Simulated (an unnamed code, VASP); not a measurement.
Pd in VASP and in the unnamed code

The input POSCAR:

```
Pd
1.0
    0.0174240000      1.9719200000      1.9501110000
    1.9596270000      0.0374070000      1.9301280000
    1.9759120000      1.9682230000      0.0211220000
Pd
1
Direct
    0.0158210000      0.0332600000     -0.0102820000
```

Contents of INCAR.step1:

```
SYSTEM = Pd
  PREC = Accurate
  ENCUT = 520
  ISMEAR = -5
  SIGMA = 0.05
  LREAL = .FALSE.
  LASPH = .TRUE.
  NELM = 150
  LMAXMIX = 4
  LDAU = .TRUE.
  LDAUTYPE = 2
  LDAUL = 2
  LDAUU = 7
  LDAUJ = 0
  NBANDS = 11
  GGA = PE
  ALGO = Normal
  EDIFF = 1E-4
  LWAVE = .TRUE.
  LCHARG = .FALSE.
```

INCAR.step2

```
SYSTEM = Pd
  PREC = Accurate
  ENCUT = 520
  EDIFF = 1E-6
  ISMEAR = -5
  SIGMA = 0.05
  LREAL = .FALSE.
  LASPH = .TRUE.
  NELM = 150
  ALGO = Normal
  ISIF = 2
  LWAVE = .FALSE.
  LCHARG = .FALSE.
  LMAXMIX = 4
  LDAU = .TRUE.
  LDAUTYPE = 2
  LDAUL = 2
  LDAUU = 7
  LDAUJ = 0
  LDAUPRINT = 1
  METAGGA = R2SCAN
  LMIXTAU = .TRUE.
  IVDW = 12
  VDW_S6 = 1.0
  VDW_S8 = 0.78981345
  VDW_A1 = 0.49484001
  VDW_A2 = 5.73083694
  NBANDS = 11
  ISTART = 1
```

File KPOINTS:

```
Automatic mesh
0
G
  12 12 12
  0 0 0
```

The input input.yaml:

```yaml
crystal:
  lattice:
    - [0.017424, 1.97192, 1.950111]
    - [1.959627, 0.037407, 1.930128]
    - [1.975912, 1.968223, 0.021122]
  atoms:
    - { symbol: Pd, position: [0.015821, 0.03326, -0.010282] }
hamiltonian:
  xc: r2scan
  pseudopotentials: { kind: paw }
  dispersion: d3bj
  hubbard: { sites: [{ species: Pd, l: d, u_eff: 7.0 }] }
kpoints:
  mp_grid: { grid: [12, 12, 12] }
scf:
  occupations: { method: tetrahedron }
  n_extra_bands: 6
output:
  forces: true
  stress: true
  dos: { projected: false, de: 0.05, nscf_kmesh: { grid: [18, 18, 18] } }
  write_density: true
  write_potential: true
  elf: true
  volumetric_format: npy
```

Change from the starting cell: cell strained at random at fixed volume.

Alike in both runs: functional r2SCAN; dispersion D3(BJ); k mesh 12 × 12 × 12; occupations tetrahedron; no spin polarisation; Hubbard terms Pd d U = 7.0 eV.

|  | VASP | unnamed code |
| --- | --- | --- |
| version | VASP 6.6.1 | unnamed code |
| potentials or method | VASP PAW PBE potentials, release 64 (Pd) | unnamed-code PAW |
| plane-wave cutoff (eV) | 520 | 500 |
| valence electrons in the cell | 10 | 18 |
| task | single point | density of states |

|  | VASP | unnamed code | unnamed code less VASP |
| --- | --- | --- | --- |
| gap on the k mesh at the Fermi level (eV) | none | none | - |
| pressure (GPa) | -17.7 | 4.9 | +22.56 |
| traceless stress, the component that is largest in VASP (GPa) | 3.01 | -0.48 | -3.495 |

VASP's potentials were made for PBE, not for r2SCAN. The programs project onto different local orbitals, so the same U acts differently, and such runs can settle in different states. A gap of «none» marks a metal or a gap that the smearing closes. VASP's potentials hold 10 valence electrons a cell and the unnamed code's 18, so a difference there can come from the potentials and not from the codes.

Time and hardware:

- unnamed code: 58 s of wall time on 1 thread of an Intel Xeon at 2.3 GHz, started by `dft run input.yaml --threads 1 --pin off --max-ram 3584MiB --backend cpu --events-out ev --progress --plain --runs-dir out`.

Each run was timed once on a host shared with other jobs, which can slow it. A time includes anything else that the run computed. The unnamed code was a development build.
